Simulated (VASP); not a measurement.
A run of VASP 6.6.1 is set up as follows.

INCAR

```
SYSTEM = Li16Nb16HO48
ALGO     = Normal         ! electronic algorithm
EDIFF    = 1E-6           ! SCF threshold, eV
ENCUT    = 650            ! plane-wave cutoff, eV
GGA      = PE             ! functional
GGA_COMPAT= .False.      
ISIF     = 2              ! what is computed and relaxed
ISMEAR   = -1             ! smearing method
LASPH    = .True.         ! aspherical terms in the spheres
LCHARG   = .False.        ! write CHGCAR
LREAL    = Auto         
LWAVE    = .False.        ! write WAVECAR
NBANDS   = 318            ! bands
NELECT   = 546.0        
NELM     = 120            ! most SCF steps
PREC     = Accurate       ! precision mode
SIGMA    = 0.01           ! smearing width, eV
```

KPOINTS

```
k-points
0
Gamma
  1 1 1
  0 0 0
```

Contents of POSCAR:

```
Li16Nb16HO48
1.0
    5.1899002700      2.9963903200      9.3444465000
   -5.1899002700      2.9963903200      9.3444465000
    0.0000000000     -5.9927806400      9.3444465000
Li Nb O H
16 16 48 1
Direct
    0.3533918025      0.3716110350      0.3521971871
    0.0995187010      0.1142263054      0.1126436138
    0.3568330708      0.3629855975      0.8570162999
    0.1206393225      0.1037474757      0.6074015801
    0.3584928724      0.8604452924      0.3585196333
    0.1100459216      0.6077109759      0.1050982603
    0.3621521948      0.8616932004      0.8488043866
    0.1070887919      0.6101593451      0.6094258399
    0.8577509901      0.3535384111      0.3529633343
    0.6083281066      0.1082011552      0.1060771922
    0.8585918767      0.3584865057      0.8614478310
    0.6178200781      0.1033323498      0.6156179202
    0.8641599532      0.8513136563      0.3659437329
    0.6124109413      0.6008814327      0.1122214486
    0.8659487133      0.8575306325      0.8545274950
    0.6088299371      0.6134146109      0.6091796032
    0.4989837114      0.5009581231      0.4979162784
    0.2497320392      0.2482451127      0.2459872980
    0.5009164166      0.4979044126      1.0028064475
    0.2504243295      0.2504990901      0.7473981370
    0.5128500229      1.0093017592      0.4860165990
    0.2491015555      0.7516306725      0.2463332883
    0.4995122104      0.9977327668      0.9985190041
    0.2562863984      0.7503357764      0.7463208165
    0.9986392372      0.4991269412      0.4986663551
    0.7325160691      0.2361687664      0.2608555123
    0.9963694734      0.4965473448      1.0031000405
    0.7496148605      0.2503025684      0.7476175375
    0.9996039326      0.9980214359      0.4994099562
    0.7496851305      0.7493107496      0.2480105370
    0.9990262352      0.9998183507      0.9988355870
    0.7497217090      0.7487170654      0.7500400413
    0.1360109913      0.3212465353      0.4458172569
    0.3205497154      0.4440355180      0.1409652452
    0.4253407461      0.1320064004      0.3259808280
    0.1873179889      0.0740996284      0.3848808018
    0.3871059143      0.1976304044      0.0658330863
    0.0673688019      0.3952618079      0.1926496147
    0.1416652421      0.3203366908      0.9428596605
    0.3200500887      0.4470415463      0.6395510164
    0.4473219476      0.1378603170      0.8182379379
    0.1935153887      0.0742304376      0.8876643952
    0.3908501968      0.2002139709      0.5645507743
    0.0716391428      0.3900845684      0.6936905768
    0.1384698275      0.8187403175      0.4465877150
    0.3183600168      0.9473855915      0.1399450337
    0.4427520566      0.6432761410      0.3207187938
    0.1939776742      0.5726333126      0.3873670471
    0.3839880623      0.7036452645      0.0660476323
    0.0682701823      0.8915991054      0.1949507436
    0.1414391044      0.8235529825      0.9422437242
    0.3370201502      0.9436674529      0.6347757686
    0.4468317223      0.6399338915      0.8217098641
    0.1982930235      0.5748964067      0.8846858650
    0.3949438329      0.6971411620      0.5663050446
    0.0781233649      0.8958182683      0.6906360387
    0.6350471120      0.3228750248      0.4428222519
    0.8220853070      0.4411300098      0.1379107959
    0.9403538050      0.1365281469      0.3252467884
    0.7108462047      0.0414198537      0.4345640016
    0.8845545789      0.1917957949      0.0782034032
    0.5591634185      0.4144473428      0.1930727871
    0.6378246678      0.3206665502      0.9472672451
    0.8181779656      0.4472648651      0.6398813637
    0.9442729962      0.1434439275      0.8198543808
    0.6935441605      0.0721555341      0.8900034013
    0.8854651444      0.1973234048      0.5701648922
    0.5699824053      0.3908361883      0.6942083789
    0.6475916148      0.8268443850      0.4358632351
    0.8220767713      0.9446405908      0.1336664647
    0.9458900793      0.6404763108      0.3191897068
    0.6964061100      0.5702200628      0.3875974348
    0.8901116269      0.6963587708      0.0688280729
    0.5703309250      0.8905154976      0.1940216319
    0.6375541164      0.8171246190      0.9501314371
    0.8235630997      0.9398350834      0.6523349478
    0.9461335561      0.6393897042      0.8217970663
    0.6982097017      0.5681678965      0.8887507981
    0.8915240566      0.6930098374      0.5717696388
    0.5691780300      0.8845160741      0.7034168602
    0.6206592682      0.1693338326      0.2610135051
```

Potentials or basis: VASP PAW PBE potentials, release 64 (Li_sv, Nb_sv, O, H).

Launch:

```bash
$ cat potpaw_PBE.64/Li_sv/POTCAR potpaw_PBE.64/Nb_sv/POTCAR potpaw_PBE.64/O/POTCAR potpaw_PBE.64/H/POTCAR > POTCAR
$ mpirun -np 1 vasp_gam > vasp.out
```

Task: What does it give for the largest force?

Result: 0.295 eV/Å.

Forces on the atoms (eV/Å):
```
Li   0.007 -0.012 -0.012
Li  -0.001  0.003 -0.002
Li  -0.003  0.005 -0.006
Li  -0.007 -0.003 -0.004
Li   0.000 -0.002 -0.006
Li   0.002 -0.002 -0.001
Li  -0.001 -0.019  0.001
Li  -0.003 -0.010  0.000
Li  -0.006  0.000 -0.009
Li  -0.004 -0.010  0.017
Li   0.002 -0.001  0.003
Li  -0.001  0.021  0.011
Li  -0.024 -0.005  0.018
Li  -0.001 -0.010  0.006
Li  -0.004  0.002 -0.003
Li   0.000 -0.008 -0.009
Nb   0.001  0.004  0.029
Nb   0.000 -0.018  0.024
Nb  -0.012 -0.008  0.029
Nb   0.018  0.022  0.020
Nb   0.003 -0.030 -0.010
Nb  -0.004 -0.018  0.033
Nb  -0.014 -0.004  0.033
Nb  -0.003  0.003  0.038
Nb  -0.015 -0.010  0.027
Nb  -0.004  0.012 -0.007
Nb   0.015  0.019  0.030
Nb  -0.014 -0.010  0.035
Nb  -0.005 -0.010  0.037
Nb   0.002  0.016  0.030
Nb  -0.003  0.013  0.031
Nb   0.006 -0.014  0.034
O   -0.018  0.003 -0.027
O    0.009  0.003 -0.007
O   -0.054 -0.035  0.017
O   -0.009  0.007 -0.016
O    0.004 -0.008 -0.006
O    0.000  0.001 -0.008
O   -0.005  0.011 -0.015
O    0.012  0.001 -0.008
O    0.000 -0.007 -0.009
O    0.007  0.021 -0.017
O   -0.011  0.034 -0.010
O    0.001  0.012 -0.009
O    0.000  0.002 -0.009
O    0.005  0.007 -0.006
O   -0.014 -0.006  0.000
O   -0.016  0.001 -0.009
O    0.014 -0.007 -0.010
O    0.007  0.002  0.000
O    0.004  0.005 -0.013
O    0.010 -0.016 -0.006
O    0.001 -0.017 -0.013
O    0.000 -0.015 -0.019
O    0.004 -0.013  0.000
O    0.010  0.002 -0.002
O   -0.010  0.012  0.006
O    0.003 -0.002 -0.013
O    0.004 -0.009 -0.012
O   -0.056 -0.046  0.048
O    0.036  0.020  0.004
O   -0.009 -0.035 -0.004
O   -0.005  0.004 -0.007
O    0.002 -0.002 -0.007
O   -0.002 -0.005 -0.011
O   -0.011  0.003 -0.002
O    0.011 -0.007 -0.012
O    0.012  0.007  0.001
O   -0.017  0.016  0.003
O    0.012 -0.005 -0.016
O   -0.014 -0.006 -0.012
O   -0.015  0.005 -0.002
O   -0.001 -0.004 -0.015
O    0.005  0.007  0.004
O   -0.004  0.005 -0.007
O    0.014 -0.006 -0.003
O   -0.001 -0.008 -0.013
O   -0.010 -0.018  0.006
O   -0.013 -0.019 -0.004
O   -0.004 -0.005 -0.018
H    0.183  0.193 -0.129
```

Caveat: the k points lie up to 0.73 Å⁻¹ apart; the cell carries a net charge on a neutralising background, which shifts energy and pressure.

The PBE single point behind this (81 atoms in its input) took 50 min of wall time on one MPI rank of Intel Xeon 8259CL. The host was shared with other jobs.
